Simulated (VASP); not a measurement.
# Er3Se (Pm-3n) in VASP: notebook

The runs below take Er3Se through single point, with PBE.

Program: VASP 6.6.1. These are calculated values, not measurements. Logs are shortened: lines on timing, memory, paths and dates and some standing lists are left out, and cuts for length are marked.

### Step 1. The cell of the first run

Symmetry: Pm-3n, No. 223, cubic system. The conventional cell has a = 6.131 Å, b = 6.131 Å, c = 6.131 Å, α = 90.00°, β = 90.00°, γ = 90.00°. Er (site symmetry -4m2) has 10 Er at 3.07 to 3.75 Å and 4 Se at 3.43 Å within 4.0 Å. Se (site symmetry m-3) has 12 Er at 3.43 Å within 4.5 Å.

The cell was generated, and may not be a known phase.

### Step 2. Single point, PBE

Input file INCAR:

```
SYSTEM = Er3Se
  PREC = Accurate
  ENCUT = 500
  EDIFF = 1E-6
  ISMEAR = 0
  SIGMA = 0.1
  LREAL = .FALSE.
  LASPH = .TRUE.
  NELM = 200
  ALGO = Normal
  ISIF = 2
  LWAVE = .FALSE.
  LCHARG = .FALSE.
  GGA = PE
  NBANDS = 43
  GGA_COMPAT = .FALSE.
  LMAXMIX = 6
```

Input file KPOINTS:

```
Automatic mesh
0
G
  4 4 4
  0 0 0
```

Input file POSCAR:

```
Er3Se
1.0
    6.1305741400      0.0000000000      0.0000000000
    0.0000000000      6.1305741400      0.0000000000
    0.0000000000      0.0000000000      6.1305741400
Er Se
6 2
Direct
    0.2500000000      0.0000000000      0.5000000000
    0.5000000000      0.7500000000      0.0000000000
    0.7500000000      0.0000000000      0.5000000000
    0.5000000000      0.2500000000      0.0000000000
    0.0000000000      0.5000000000      0.7500000000
    0.0000000000      0.5000000000      0.2500000000
    0.0000000000      0.0000000000      0.0000000000
    0.5000000000      0.5000000000      0.5000000000
```

Potentials or basis: VASP PAW PBE potentials, release 64 (Er_3, Se), 4f in core.

The run is started by

```console
$ cat potpaw_PBE.64/Er_3/POTCAR potpaw_PBE.64/Se/POTCAR > POTCAR
$ mpirun -np 1 vasp_std > vasp.out
```

OUTCAR:

```text
SYSTEM = Er3Se
   PREC = Accurate
   ENCUT = 500
   EDIFF = 1E-6
   ISMEAR = 0
   LREAL = .FALSE.
   LASPH = .TRUE.
   NELM = 200
   ISIF = 2
   GGA = PE

 ion  position               nearest neighbor table
   1  0.250  0.000  0.500-   3 3.07   3 3.07   4 3.75   2 3.75   4 3.75   2 3.75   6 3.75   5 3.75
                             6 3.75   5 3.75
   2  0.500  0.750  0.000-   4 3.07   4 3.07   1 3.75   1 3.75   3 3.75   3 3.75   6 3.75   5 3.75
                             5 3.75   6 3.75
   3  0.750  0.000  0.500-   1 3.07   1 3.07   4 3.75   2 3.75   4 3.75   2 3.75   6 3.75   5 3.75
                             6 3.75   5 3.75
   4  0.500  0.250  0.000-   2 3.07   2 3.07   3 3.75   1 3.75   3 3.75   1 3.75   6 3.75   5 3.75
                             5 3.75   6 3.75
   5  0.000  0.500  0.750-   6 3.07   6 3.07   3 3.75   4 3.75   1 3.75   2 3.75   1 3.75   3 3.75
                             2 3.75   4 3.75
   6  0.000  0.500  0.250-   5 3.07   5 3.07   3 3.75   4 3.75   1 3.75   2 3.75   1 3.75   3 3.75
                             2 3.75   4 3.75
   7  0.000  0.000  0.000-
   8  0.500  0.500  0.500-

  LATTYP: Found a simple cubic cell.
 ALAT       =     6.1305741400

  Lattice vectors:

 A1 = (   6.1305741400,   0.0000000000,   0.0000000000)
 A2 = (   0.0000000000,   6.1305741400,   0.0000000000)
 A3 = (   0.0000000000,   0.0000000000,   6.1305741400)

Analysis of symmetry for initial positions (statically):
=====================================================================
 Subroutine PRICEL returns:
 Original cell was already a primitive cell.

 Routine SETGRP: Setting up the symmetry group for a
 simple cubic supercell.

 Subroutine GETGRP returns: Found 48 space group operations
 (whereof 24 operations were pure point group operations)
 out of a pool of 48 trial point group operations.

The static configuration has the point symmetry T_h .
 The point group associated with its full space group is O_h .

Analysis of symmetry for dynamics (positions and initial velocities):
=====================================================================
 Subroutine PRICEL returns:
 Original cell was already a primitive cell.

 Routine SETGRP: Setting up the symmetry group for a
 simple cubic supercell.

 Subroutine GETGRP returns: Found 48 space group operations
 (whereof 24 operations were pure point group operations)
 out of a pool of 48 trial point group operations.

The dynamic configuration has the point symmetry T_h .
 The point group associated with its full space group is O_h .

 Subroutine INISYM returns: Found 48 space group operations
 (whereof 24 operations are pure point group operations),
 and found     1 'primitive' translations

----------------------------------------------------------------------------------------

                                     Primitive cell

  volume of cell :     230.4111

  direct lattice vectors                    reciprocal lattice vectors
     6.130574140  0.000000000  0.000000000     0.163116859  0.000000000  0.000000000
     0.000000000  6.130574140  0.000000000     0.000000000  0.163116859  0.000000000
     0.000000000  0.000000000  6.130574140     0.000000000  0.000000000  0.163116859

  length of vectors
     6.130574140  6.130574140  6.130574140     0.163116859  0.163116859  0.163116859

  position of ions in fractional coordinates (direct lattice)
     0.250000000  0.000000000  0.500000000
     0.500000000  0.750000000  0.000000000
     0.750000000  0.000000000  0.500000000
     0.500000000  0.250000000  0.000000000
     0.000000000  0.500000000  0.750000000
     0.000000000  0.500000000  0.250000000
     0.000000000  0.000000000  0.000000000
     0.500000000  0.500000000  0.500000000

  ion indices of the primitive-cell ions
   primitive index   ion index
                 1           1
                 2           2
                 3           3
                 4           4
                 5           5
                 6           6
                 7           7
                 8           8

----------------------------------------------------------------------------------------

 KPOINTS: Automatic mesh

Automatic generation of k-mesh.
 Grid dimensions read from file:
 generate k-points for:    4    4    4

 Generating k-lattice:

  Cartesian coordinates                     Fractional coordinates (reciprocal lattice)
     0.040779215  0.000000000  0.000000000     0.250000000  0.000000000  0.000000000
     0.000000000  0.040779215  0.000000000     0.000000000  0.250000000  0.000000000
     0.000000000  0.000000000  0.040779215     0.000000000  0.000000000  0.250000000

  Length of vectors
     0.040779215  0.040779215  0.040779215

  Shift w.r.t. Gamma in fractional coordinates (k-lattice)
     0.000000000  0.000000000  0.000000000

 Subroutine IBZKPT returns following result:
 ===========================================

 Found     10 irreducible k-points:

 Following reciprocal coordinates:
            Coordinates               Weight
  0.000000  0.000000  0.000000      1.000000
  0.250000  0.000000  0.000000      6.000000
  0.500000  0.000000  0.000000      3.000000
  0.250000  0.250000  0.000000     12.000000
  0.500000  0.250000  0.000000     12.000000
  0.500000  0.500000  0.000000      3.000000
  0.250000  0.250000  0.250000      8.000000
  0.500000  0.250000  0.250000     12.000000
  0.500000  0.500000  0.250000      6.000000
  0.500000  0.500000  0.500000      1.000000
   k-points           NKPTS =     10   k-points in BZ     NKDIM =     10   number of bands    NBANDS=     43
   number of dos      NEDOS =    301   number of ions     NIONS =      8
   total plane-waves  NPLWV = 110592
   dimension x,y,z NGX =    48 NGY =   48 NGZ =   48
   dimension x,y,z NGXF=    96 NGYF=   96 NGZF=   96
   ions per type =               6   2
   NGX,Y,Z   is equivalent  to a cutoff of  13.02, 13.02, 13.02 a.u.
   NGXF,Y,Z  is equivalent  to a cutoff of  26.03, 26.03, 26.03 a.u.
 SYSTEM =  Er3Se
   PREC   = accura    normal or accurate (medium, high low for compatibility)
   ISTART =      0    job   : 0-new  1-cont  2-samecut
   ICHARG =      2    charge: 1-file 2-atom 10-const
   ISPIN  =      1    spin polarized calculation?
   LNONCOLLINEAR =      F non collinear calculations
   LSORBIT =      F    spin-orbit coupling
   LASPH  =      T    aspherical Exc in radial PAW
   ENCUT  =  500.0 eV  36.75 Ry    6.06 a.u.  11.18 11.18 11.18*2*pi/ulx,y,z
   NELM   =    200;   NELMIN=  2; NELMDL= -5     # of ELM steps
   EDIFF  = 0.1E-05   stopping-criterion for ELM
   LREAL  =      F    real-space projection
   EDIFFG = 0.1E-04   stopping-criterion for IOM
   NSW    =      0    number of steps for IOM
   IBRION =     -1    ionic relax: 0-MD 1-quasi-New 2-CG
   NFREE  =      0    steps in history (QN), initial steepest desc. (CG)
   ISIF   =      2    stress and relaxation
   ISYM   =      2    0-nonsym 1-usesym 2-fastsym
   POTIM  = 0.5000    time-step for ionic-motion
   TEBEG  =    0.0;   TEEND  =   0.0 temperature during run
   PSTRESS=    0.0 pullay stress
   NELECT =      66.0000    total number of electrons
   NUPDOWN=      -1.0000    fix difference up-down
   EMIN   =  10.00;   EMAX   =-10.00  energy-range for DOS
   EFERMI =   0.00;   METHOD = LEGACY
   ISMEAR =     0;   SIGMA  =   0.10  broadening in eV -4-tet -1-fermi 0-gaus
   EFERMI_NEDOS =   21; number of points for ismear=-14 and -15
   IALGO  =     38    algorithm
   IMIX   =      4    mixing-type and parameters
     AMIX     =   0.40;   BMIX     =  1.00
     AMIX_MAG =   1.60;   BMIX_MAG =  1.00
  volume/ion in A,a.u.               =      28.80       194.36
  Fermi-wavevector in a.u.,A,eV,Ry     =   1.079166  2.039328 15.845340  1.164600
  Thomas-Fermi vector in A             =   2.215124
   LORBIT       =      0    0 simple, 1 ext, 2 COOP (PROOUT), +10 PAW based schemes
   GGA     = PE    functional components
   LHFCALC =     F    Hartree Fock is set to
   AEXX    =    0.0000 exact exchange contribution
   IVDW    =     0    specifies the selected vdW correction
   LEPSILON=     F    determine dielectric tensor
   LRPA    =     F    only Hartree local field effects (RPA)
 non-spin polarized calculation
 Gauss-broadening in eV      SIGMA  =   0.10
  energy-cutoff  :      500.00
  volume of cell :      230.41
 maximum number of plane-waves:      5904
 NGX is ok and might be reduce to    48
   NGX = 23   NGY = 23   NGZ = 23

 number of electron      66.0000008 magnetization

 Free energy of the ion-electron system (eV)
  ---------------------------------------------------
  ext. energy  EPLUGINS =         0.00000000
  ---------------------------------------------------
  free energy    TOTEN  =       -36.74834028 eV

  energy without entropy =      -36.68175561  energy(sigma->0) =      -36.71504795

 E-fermi :   3.7464     XC(G=0):  -9.8273

 val. band max:        3.7375311848   @ k =   0.5000   0.5000   0.0000
 cond. band min:       3.7523092701   @ k =   0.5000   0.0000   0.0000
 fundamental gap:      0.0147780853
 Fermi energy:         3.7463699238

 k-point     1 :       0.0000    0.0000    0.0000
  band No.  band energies     occupation
      1     -21.9635      2.00000
      2     -21.9635      2.00000
      3     -21.8831      2.00000
      4     -21.5865      2.00000
      5     -21.5865      2.00000
      6     -21.5865      2.00000
[... 35 lines left out ...]
     42       6.4693      0.00000
     43       6.5692      0.00000

 k-point     2 :       0.2500    0.0000    0.0000
  band No.  band energies     occupation
      1     -21.9588      2.00000
      2     -21.9317      2.00000
      3     -21.7884      2.00000
      4     -21.5823      2.00000
      5     -21.5823      2.00000
      6     -21.5535      2.00000
[... 360 lines left out ...]
 k-point    10 :       0.5000    0.5000    0.5000
  band No.  band energies     occupation
      1     -21.5466      2.00000
      2     -21.5466      2.00000
      3     -21.4990      2.00000
      4     -21.4990      2.00000
      5     -21.4990      2.00000
      6     -21.4990      2.00000
[... 35 lines left out ...]
     42       4.8204      0.00000
     43       5.2845      0.00000

------------------------ aborting loop because EDIFF is reached ----------------------------------------

  FORCE on cell =-STRESS in cart. coord.  units (eV):
  Direction    XX          YY          ZZ          XY          YZ          ZX
  --------------------------------------------------------------------------------------
  -------------------------------------------------------------------------------------
  Total       -4.4209599     -4.4209599     -4.4209599     -0.0000000     -0.0000000      0.0000000
  in kB      -30.7414046    -30.7414046    -30.7414046     -0.0000000     -0.0000000      0.0000000
  external PRESSURE =     -30.7414046 kB  Pullay stress =       0.0000000 kB

 VOLUME and BASIS-vectors are now :
 -----------------------------------------------------------------------------
  energy-cutoff  :      500.00
  volume of cell :      230.41
      direct lattice vectors                 reciprocal lattice vectors
     6.130574140  0.000000000  0.000000000     0.163116859  0.000000000  0.000000000
     0.000000000  6.130574140  0.000000000     0.000000000  0.163116859  0.000000000
     0.000000000  0.000000000  6.130574140     0.000000000  0.000000000  0.163116859

 POSITION                                       TOTAL-FORCE (eV/Angst)
 -----------------------------------------------------------------------------------
      1.53264      0.00000      3.06529         0.000000     -0.000000     -0.000000
      3.06529      4.59793      0.00000        -0.000000     -0.000000     -0.000000
      4.59793      0.00000      3.06529        -0.000000      0.000000      0.000000
      3.06529      1.53264      0.00000         0.000000      0.000000      0.000000
      0.00000      3.06529      4.59793        -0.000000     -0.000000     -0.000000
      0.00000      3.06529      1.53264         0.000000      0.000000      0.000000
      0.00000      0.00000      0.00000         0.000000      0.000000      0.000000
      3.06529      3.06529      3.06529         0.000000      0.000000      0.000000
 -----------------------------------------------------------------------------------
    total drift:                                0.000000     -0.000000      0.000000

  FREE ENERGIE OF THE ION-ELECTRON SYSTEM (eV)
  ---------------------------------------------------
  free  energy   TOTEN  =       -36.7483402824 eV

  energy  without entropy=      -36.6817556105  energy(sigma->0) =      -36.71504795
```

It took 2.7 min on 1 thread of Intel Xeon Platinum 8375C at 2.90GHz (Ice Lake), shared host; peak memory 0.35 GiB.

What came out:

* Free energy: -36.7483 eV
* Pressure: -3.1 GPa
* Band gap on the k mesh: zero (bands 33 and 34 overlap by 1.09 eV)

Caveat: the cell stands under tension; spin-orbit coupling is left out, which moves the levels of the heavy elements; the 4f electrons are frozen in the core, so they carry no moment and show no levels; the run has no spin polarisation. With open d or f shells a metallic result of PBE can be an artefact of self-interaction; +U or a hybrid may open a gap.

### Step 3. Single point, PBE

This run uses another cell than the first one, of 26.41 Å³/atom.

Input file INCAR:

```
  PREC = Accurate
  ENCUT = 500
  EDIFF = 1E-6
  ISMEAR = 0
  SIGMA = 0.1
  LREAL = F
  LASPH = T
  NELM = 200
  ALGO = Normal
  ISIF = 2
  LWAVE = F
  LCHARG = F
  GGA = PE
  NBANDS = 43
  GGA_COMPAT = F
  LMAXMIX = 6
```

Input file KPOINTS:

```
regular mesh
0
Gamma
  6 6 6
```

Changes to POSCAR since step 2:

```diff
@@ -2,5 +2,5 @@
 1.0
-    6.1305741400      0.0000000000      0.0000000000
-    0.0000000000      6.1305741400      0.0000000000
-    0.0000000000      0.0000000000      6.1305741400
+    5.9563395885      0.0000000000      0.0000000000
+    0.0000000000      5.9563395885      0.0000000000
+    0.0000000000      0.0000000000      5.9563395885
 Er Se
```

Potentials or basis: VASP PAW PBE potentials, release 64 (Er_3, Se), 4f in core.

The run is started by

```console
$ cat potpaw_PBE.64/Er_3/POTCAR potpaw_PBE.64/Se/POTCAR > POTCAR
$ mpirun -np 1 vasp_std > vasp.out
```

It took 4.5 min on 1 thread of Intel Xeon Platinum 8375C at 2.90GHz (Ice Lake), shared host; peak memory 0.39 GiB.

It converged, with:

| Quantity | Value |
| --- | --- |
| Free energy | -36.9555 eV |
| Pressure | 0.7 GPa |
| Band gap on the k mesh | zero (bands 33 and 34 overlap by 1.24 eV) |

Levels at points of the mesh, in eV from the Fermi level:
```tsv
k point	band 29	band 30	band 31	band 32	band 33	band 34	band 35	band 36	band 37	band 38
(0.00, 0.00, 0.00)	-2.08	-0.98	-0.98	-0.98	0.01	0.09	0.32	0.32	0.32	1.12
(0.50, 0.00, 0.00)	-0.93	-0.93	-0.77	-0.77	-0.20	-0.20	0.07	0.07	0.28	0.28
(0.50, 0.50, 0.00)	-1.39	-0.80	-0.56	0.10	0.14	0.71	0.71	0.82	1.16	1.17
(0.50, 0.50, 0.50)	-0.90	-0.90	-0.90	-0.90	1.04	1.04	1.04	1.04	1.04	1.04
```

Caveat: spin-orbit coupling is left out, which moves the levels of the heavy elements; the 4f electrons are frozen in the core, so they carry no moment and show no levels; the run has no spin polarisation.

The gap in the log of VASP goes by the Fermi energy; the results here count the filled bands.